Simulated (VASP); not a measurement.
## Y: single point with PBE

Crystal: Y.

```
Y
1.0
     3.30606    0.00000    0.00000
    -1.65303    2.86313    0.00000
     0.00000    0.00000   10.62695
Y
4
Direct
  0.00000 0.00000 0.00000
  0.33333 0.66667 0.25000
  0.00000 0.00000 0.50000
  0.66667 0.33333 0.75000
```

```
Program                : VASP 6.6.1
Task                   : single point
Functional             : PBE
Potentials or basis    : VASP PAW PBE potentials, release 64 (Y_sv)
Cutoff                 : 520 eV
k mesh                 : 15 × 15 × 4
Occupations            : gaussian, width 0.1 eV
Spin                   : no spin polarisation
Dipole correction      : no
Further INCAR settings : ALGO = Fast; EDIFF = 1e-06; NBANDS = 30
```

The pressure is 14.7 GPa. The band gap on the k mesh is zero (bands 22 and 23 overlap by 1.63 eV).

Levels at points of the mesh, in eV from the Fermi level:
```
           k point  band 20  band 21  band 22  band 23  band 24  band 25
(0.00, 0.00, 0.00)    -2.32     0.89     0.95     1.76     1.76     1.77
(0.00, 0.00, 0.50)    -2.44     1.16     1.16     1.65     1.65     1.92
```

It took 9.7 min on 1 thread of Intel(R) Xeon(R) Platinum 8375C CPU @ 2.90GHz (Ice Lake), with other jobs on the host, peak memory 0.38 GiB.

Caveat: the cell stands under pressure.
